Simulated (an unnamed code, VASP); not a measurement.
## Ta3N in VASP and in the unnamed code

```
CELL_PARAMETERS angstrom
2.97032 0.00000 0.00000
-1.48516 2.57238 0.00000
0.00000 0.00000 7.37054
ATOMIC_POSITIONS crystal
Ta 0.66667 0.33333 0.82607
Ta 0.33333 0.66667 0.17393
Ta 0.00000 0.00000 0.50000
N 0.00000 0.00000 0.00000
```

Alike in both runs: task single point; functional r2SCAN; k mesh 10 × 10 × 4; occupations fermi-dirac, width 0.05 eV; no spin polarisation.

|  | VASP | unnamed code |
| --- | --- | --- |
| version | VASP 6.6.1 | unnamed code |
| potentials or method | VASP PAW PBE potentials, release 64 (Ta_sv_GW, N) | unnamed-code PAW |
| plane-wave cutoff (eV) | 770 | 500 |
| valence electrons in the cell | 44 | 44 |

VASP gave:

```
gap on the k mesh at the Fermi level (eV)                     : none
pressure (GPa)                                                : 13.1
traceless stress, the component that is largest in VASP (GPa) : 1.92
rms of the force components (eV/Å)                            : 0.163
```

Q: Which values does the unnamed code return?

A: gap on the k mesh at the Fermi level (eV): none; pressure (GPa): 13.3; traceless stress, the component that is largest in VASP (GPa): 1.95; rms of the force components (eV/Å): 0.141.

VASP's potentials were made for PBE, not for r2SCAN. Atom by atom the forces differ by 0.023 eV/Å (rms over components). A gap of «none» marks a metal or a gap that the smearing closes. The functional is the same, so the differences come from potentials, cutoffs and numerics.

Spin-orbit coupling is off throughout.

Cost of the runs:

- unnamed code: 4.5 s of wall time on 2 threads of an Arm Neoverse V2, started by `dft run input.yaml --threads 2 --pin off --max-ram 5632MiB --backend cpu --events-out ev --progress --plain --runs-dir out`.

Each run was timed once on a host shared with other jobs, which can slow it. A time includes anything else that the run computed. The unnamed code was a development build. These times show the scale of the cost.
